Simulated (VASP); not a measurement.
Here is a VASP 6.6.1 calculation.

INCAR

```
SYSTEM = P
ALGO = Normal
EDIFF = 1E-6
EDIFFG = -0.005
ENCUT = 600
GGA = PE
IBRION = 2
ISIF = 4
ISMEAR = -1
LASPH = .TRUE.
LCHARG = .FALSE.
LREAL = .FALSE.
LWAVE = .FALSE.
NELM = 100
NSW = 50
PREC = Accurate
SIGMA = 0.05
```

Contents of KPOINTS:

```
k-points
0
G
  17 17 10
  0 0 0
```

The input POSCAR:

```
P
1.0
    2.2562743436      0.0000000000      0.0000000000
   -1.1281371718      1.9539908995      0.0000000000
    0.0000000000      0.0000000000      3.8209469293
P
2
Direct
    0.3333333333      0.6666666667      0.2500000000
    0.6666666667      0.3333333333      0.7500000000
```

Potentials or basis: VASP PAW PBE potentials, release 64 (P).

Launch:

```console
$ cat potpaw_PBE.64/P/POTCAR > POTCAR
$ mpirun -np 1 vasp_std > vasp.out
```

Problem. What does it give for the band gap on the k mesh?

Solution. Zero (bands 5 and 6 overlap by 18.25 eV).

Stress tensor (GPa, compression positive):
```
138.89   0.00   0.00
  0.00 138.89   0.00
  0.00   0.00 138.77
```

The PBE cell relaxation behind this (2 atoms in its input) took 56 s of wall time on one MPI rank of Intel Xeon Platinum 8259CL (Skylake/Cascade Lake). The host was shared with other jobs, which can slow a run.
